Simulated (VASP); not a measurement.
# HfO2 (Fm-3m) in VASP: further runs, part 2 of 2

VASP 6.6.1.

## 3. Single point, PBE-based screened hybrid with 25 % exact exchange

POSCAR reads:

```
HfO2
1.0
    0.0000000000      2.5575000000      2.5575000000
    2.5575000000      0.0000000000      2.5575000000
    2.5575000000      2.5575000000      0.0000000000
Hf O
1 2
Direct
    0.0000000000      0.0000000000      0.0000000000
    0.7500000000      0.7500000000      0.7500000000
    0.2500000000      0.2500000000      0.2500000000
```

INCAR.step1 reads:

```
PREC = Accurate
ENCUT = 520
EDIFF = 1E-5
ISMEAR = -1
SIGMA = 0.05
LREAL = False
LASPH = True
NELM = 100
ALGO = Normal
ISIF = 2
LWAVE = True
LCHARG = False
GGA = PE
NBANDS = 18
```

INCAR.step2 reads:

```
PREC = Accurate
ENCUT = 520
EDIFF = 1E-6
ISMEAR = -1
SIGMA = 0.05
LREAL = False
LASPH = True
NELM = 100
ALGO = Normal
ISIF = 2
LWAVE = False
LCHARG = False
GGA = PE
LHFCALC = True
AEXX = 0.25
HFSCREEN = 0.6
PRECFOCK = Normal
ISTART = 1
NBANDS = 18
```

KPOINTS reads:

```
Automatic mesh
0
Gamma
  5 5 5
```

Potentials or basis: VASP PAW PBE potentials, release 64 (Hf_pv, O).

The run is started by

```sh
$ cat potpaw_PBE.64/Hf_pv/POTCAR potpaw_PBE.64/O/POTCAR > POTCAR
$ cp INCAR.step1 INCAR
$ mpirun -np 1 vasp_std > vasp.out
$ cp INCAR.step2 INCAR
$ mpirun -np 1 vasp_std > vasp.out
```

OUTCAR:

```text
PREC = Accurate
   ENCUT = 520
   EDIFF = 1E-6
   ISMEAR = -1
   LREAL = False
   LASPH = True
   NELM = 100
   ISIF = 2
   GGA = PE
   LHFCALC = True
   AEXX = 0.25
   HFSCREEN = 0.6
   PRECFOCK = Normal
   ISTART = 1

 ion  position               nearest neighbor table
   1  0.000  0.000  0.000-   2 2.21   2 2.21   2 2.21   2 2.21   3 2.21   3 2.21   3 2.21   3 2.21

   2  0.750  0.750  0.750-   1 2.21   1 2.21   1 2.21   1 2.21
   3  0.250  0.250  0.250-   1 2.21   1 2.21   1 2.21   1 2.21

  LATTYP: Found a face centered cubic cell.
 ALAT       =     5.1150000000

  Lattice vectors:

 A1 = (   0.0000000000,   2.5575000000,   2.5575000000)
 A2 = (   2.5575000000,   0.0000000000,   2.5575000000)
 A3 = (   2.5575000000,   2.5575000000,   0.0000000000)

Analysis of symmetry for initial positions (statically):
=====================================================================
 Subroutine PRICEL returns:
 Original cell was already a primitive cell.

 Routine SETGRP: Setting up the symmetry group for a
 face centered cubic supercell.

 Subroutine GETGRP returns: Found 48 space group operations
 (whereof 48 operations were pure point group operations)
 out of a pool of 48 trial point group operations.

The static configuration has the point symmetry O_h .

Analysis of symmetry for dynamics (positions and initial velocities):
=====================================================================
 Subroutine PRICEL returns:
 Original cell was already a primitive cell.

[... 110 lines left out ...]
   EFERMI_NEDOS =   21; number of points for ismear=-14 and -15
   IALGO  =     38    algorithm
   IMIX   =      1    mixing-type and parameters
     AMIX     =   0.40;   BMIX     =  1.00
     AMIX_MAG =   1.60;   BMIX_MAG =  1.00
  volume/ion in A,a.u.               =      11.15        75.26
  Fermi-wavevector in a.u.,A,eV,Ry     =   1.423607  2.690227 27.574337  2.026657
  Thomas-Fermi vector in A             =   2.544186
   LORBIT       =      0    0 simple, 1 ext, 2 COOP (PROOUT), +10 PAW based schemes
   GGA     = PE    functional components
   LHFCALC =     T    Hartree Fock is set to
   PRECFOCK=normal    Normal, Fast or Accurate (Low or Medium for compatibility)
   ENCUT4O =  -1.0   cutoff for four orbital integrals eV
   NKREDX  =     1    reduce k-point grid by
   NKREDY  =     1    reduce k-point grid by
   NKREDZ  =     1    reduce k-point grid by
   AEXX    =    0.2500 exact exchange contribution
   HFSCREEN=    0.6000 screening length (either q_TF or 0.3 A-1)
   HFSCREENC=   0.6000 screening length for correlation (either q_TF or 0.3 A-1)
   ENCUTFOCK=  -1.0 apply spherical cutoff to Coloumb kernel
   IVDW    =     0    specifies the selected vdW correction
   LEPSILON=     F    determine dielectric tensor
   LRPA    =     F    only Hartree local field effects (RPA)
 non-spin polarized calculation
  energy-cutoff  :      520.00
  volume of cell :       33.46
 maximum number of plane-waves:       914
  NGX = 24; NGY = 24; NGZ = 24

 number of electron      21.9999993 magnetization

 Free energy of the ion-electron system (eV)
  ---------------------------------------------------
  ext. energy  EPLUGINS =         0.00000000
  ---------------------------------------------------
  free energy    TOTEN  =       -33.35580888 eV

  energy without entropy =      -33.35580888  energy(sigma->0) =      -33.35580888

 E-fermi :   4.4337     XC(G=0): -10.1397

 val. band max:        3.2774151458   @ k =  -0.4000   0.4000   0.0000
 cond. band min:       8.0440951692   @ k =   0.0000   0.0000   0.0000
 fundamental gap:      4.7666800234
 Fermi energy:         4.4336798552

 k-point     1 :       0.0000    0.0000    0.0000
  band No.  band energies     occupation
      1     -27.5227      2.00000
      2     -27.5227      2.00000
      3     -27.5227      2.00000
      4     -16.4563      2.00000
      5     -13.4747      2.00000
      6      -1.9385      2.00000
[... 187 lines left out ...]
      5     -14.5380      2.00000
      6      -1.8517      2.00000
[... 10 lines left out ...]
     17      16.1387      0.00000
     18      17.9587      0.00000

------------------------ aborting loop because EDIFF is reached ----------------------------------------

  FORCE on cell =-STRESS in cart. coord.  units (eV):
  Direction    XX          YY          ZZ          XY          YZ          ZX
  --------------------------------------------------------------------------------------
  -------------------------------------------------------------------------------------
  Total       -2.4167185     -2.4167185     -2.4167185      0.0000000      0.0000000      0.0000000
  in kB     -115.7336680   -115.7336680   -115.7336680      0.0000000      0.0000000      0.0000000
  external PRESSURE =    -115.7336680 kB  Pullay stress =       0.0000000 kB

 VOLUME and BASIS-vectors are now :
 -----------------------------------------------------------------------------
  energy-cutoff  :      520.00
  volume of cell :       33.46
      direct lattice vectors                 reciprocal lattice vectors
     0.000000000  2.557500000  2.557500000    -0.195503421  0.195503421  0.195503421
     2.557500000  0.000000000  2.557500000     0.195503421 -0.195503421  0.195503421
     2.557500000  2.557500000  0.000000000     0.195503421  0.195503421 -0.195503421

 POSITION                                       TOTAL-FORCE (eV/Angst)
 -----------------------------------------------------------------------------------
      0.00000      0.00000      0.00000         0.000000     -0.000000     -0.000000
      3.83625      3.83625      3.83625        -0.000000     -0.000000      0.000000
      1.27875      1.27875      1.27875         0.000000      0.000000     -0.000000
 -----------------------------------------------------------------------------------
    total drift:                                0.000000     -0.000000      0.000000

  FREE ENERGIE OF THE ION-ELECTRON SYSTEM (eV)
  ---------------------------------------------------
  free  energy   TOTEN  =       -33.3558088782 eV

  energy  without entropy=      -33.3558088781  energy(sigma->0) =      -33.35580888
```

OUTCAR.step1:

```text
PREC = Accurate
   ENCUT = 520
   EDIFF = 1E-5
   ISMEAR = -1
   LREAL = False
   LASPH = True
[... 417 lines left out ...]
      0.00000      0.00000      0.00000         0.000000      0.000000      0.000000
      3.83625      3.83625      3.83625        -0.000000      0.000000      0.000000
      1.27875      1.27875      1.27875         0.000000     -0.000000     -0.000000
 -----------------------------------------------------------------------------------
    total drift:                                0.000000      0.000000      0.000000

  FREE ENERGIE OF THE ION-ELECTRON SYSTEM (eV)
  ---------------------------------------------------
  free  energy   TOTEN  =       -30.2335990323 eV

  energy  without entropy=      -30.2335990323  energy(sigma->0) =      -30.23359903
```

It took 35 min on 1 thread of AMD EPYC 7R43 (Zen 3), shared host; peak memory 0.24 GiB.

Results:

```
Free energy            : -33.3558 eV
Pressure               : -11.6 GPa
Band gap on the k mesh : 4.77 eV (least direct gap 5.06 eV)
```

Caveat: the k points lie up to 0.43 Å⁻¹ apart; the PAW data sets were made with another functional, which shifts forces and pressure a little; spin-orbit coupling is left out, which moves the levels of the heavy elements; an odd mesh through Γ misses points on the zone boundary, where band edges can lie.
